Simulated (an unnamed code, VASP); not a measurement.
**One calculation of Ta4C3, two programs**

```xyz
7
Lattice="1.5516 0.8958 10.1645 -1.5516 0.8958 10.1645 0.0000 -1.7917 10.1645" Properties=species:S:1:pos:R:3 pbc="T T T"
Ta    0.0000    0.0000   11.3854
Ta    0.0000    0.0000   19.0420
Ta    0.0000    0.0000    6.3920
Ta    0.0000    0.0000   24.3740
C     0.0000    0.0000   15.3259
C     0.0000    0.0000   30.3721
C     0.0000    0.0000    2.5779
```

Alike in both runs: task single point; functional PBEsol; k mesh 12 × 12 × 12; occupations gaussian, width 0.15 eV; no spin polarisation.

|  | VASP | unnamed code |
| --- | --- | --- |
| version | VASP 6.6.1 | unnamed code |
| potentials or method | VASP PAW PBE potentials, release 64 (Ta_pv, C) | scalar-relativistic, plane waves, PAW |
| plane-wave cutoff (eV) | 520 | 420 |
| valence electrons in the cell | 56 | 64 |

The unnamed code gave:

```
gap on the k mesh at the Fermi level (eV)                     : none
pressure (GPa)                                                : 1.9
traceless stress, the component that is largest in VASP (GPa) : -0.60
rms of the force components (eV/Å)                            : 0.895
```

Task: Estimate VASP's values.

Result: gap on the k mesh at the Fermi level (eV): none; pressure (GPa): 2.7; traceless stress, the component that is largest in VASP (GPa): -0.61; rms of the force components (eV/Å): 0.902.

VASP's potentials were made for PBE, not for PBEsol. Atom by atom the forces differ by 0.016 eV/Å (rms over components). A gap of «none» marks a metal or a gap that the smearing closes. VASP's potentials hold 56 valence electrons a cell and the unnamed code's 64, so a difference there can come from the potentials and not from the codes.

Spin-orbit coupling is off throughout.

Time and hardware:

- unnamed code: 54 s of wall time on 2 threads of an Intel Xeon at 2.5 GHz (Skylake/Cascade Lake), started by `dft run input.yaml --threads 2 --pin off --max-ram 5120MiB --backend cpu --events-out ev --progress --plain --runs-dir out`.

Each time is that of a single run on a shared host, so it is rough. A time includes anything else that the run computed. The unnamed code was a development build.
